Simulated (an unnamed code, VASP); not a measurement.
# Two plane-wave programs on TiO2

```xyz
6
Lattice="-1.8913 1.8913 4.8075 1.8913 -1.8913 4.8075 1.8913 1.8913 -4.8075" Properties=species:S:1:pos:R:3 pbc="T T T"
Ti    0.0000    0.0000    0.0000
Ti    0.0000    1.8913    2.4038
O     0.0000    1.8913    4.3955
O     0.0000    0.0000    1.9918
O     0.0000    1.8913    0.4120
O     0.0000    0.0000    7.6232
```

Alike in both runs: task relaxation of cell and atoms; functional PBE; k mesh 10 × 10 × 10; occupations gaussian, width 0.02 eV; no spin polarisation.

```csv
,VASP,unnamed code
version,VASP 6.6.1,unnamed code
potentials or method,"VASP PAW PBE potentials, release 64 (Ti_sv, O)","scalar-relativistic, plane waves, PAW"
plane-wave cutoff (eV),600,420
valence electrons in the cell,48,48
```

```tsv
	VASP	unnamed code	unnamed code less VASP
gap on the k mesh at the Fermi level, each at its own relaxed structure (eV)	2.11	2.14	+0.028
relaxed volume (Å³/atom)	11.69	11.66	-0.028
relaxed length of the cell vector where the two differ most in proportion (Å)	5.549	5.543	-0.0054
```

Time and hardware:

|  | VASP | unnamed code |
| --- | --- | --- |
| wall time | not given | 14 s |
| run on | 1 core | 8 threads |
| processor | Intel Xeon Platinum 8488C (Sapphire Rapids) | Arm Neoverse V1 |
| launch command | `mpirun -np 1 vasp_std > vasp.out` | `dft run input.yaml --threads 8 --pin off --max-ram 20480MiB --backend cpu --events-out ev --progress --plain --runs-dir out` |

Each run was timed once on a shared host, so it is rough. The unnamed code's time covers its whole relaxation, of 6 steps. The unnamed code was a development build. These times show the scale of the cost.
